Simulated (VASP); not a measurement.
A run of VASP 6.6.1 is set up as follows.

INCAR

```
  ALGO = Normal
  EDIFF = 1E-6
  ENCUT = 600
  GGA = PE
  GGA_COMPAT = F
  ISIF = 2
  ISMEAR = 0
  LASPH = T
  LCHARG = F
  LREAL = F
  LWAVE = F
  NBANDS = 26
  NELM = 120
  PREC = Accurate
  SIGMA = 0.1
```

KPOINTS

```
k-points
0
Gamma
  6 4 6
```

The input POSCAR:

```
GaN
1.0
    3.2162589253      0.0000000000      0.0000000000
    0.0000000000      4.5484769922      0.0000000000
    0.0000000000      0.0000000000      3.2162589253
Ga N
2 2
Direct
    0.0000000000      0.0000000000      0.0000000000
    0.5000000000      0.5000000000      0.5000000000
    0.0000000000      0.2500000000      0.5000000000
    0.5000000000      0.7500000000      0.0000000000
```

Potentials or basis: VASP PAW PBE potentials, release 64 (Ga_d, N).

Launch:

```bash
$ cat potpaw_PBE.64/Ga_d/POTCAR potpaw_PBE.64/N/POTCAR > POTCAR
$ mpirun -np 1 vasp_std > vasp.out
```

(1) Predict the pressure.

(2) Predict the band gap on the k mesh.

Results:

(1) 0.0 GPa.

(2) 1.55 eV.

The PBE single point behind this (4 atoms in its input) needed 56 s (wall time) on one MPI rank of Intel Xeon (Emerald Rapids). The host was shared with other jobs.
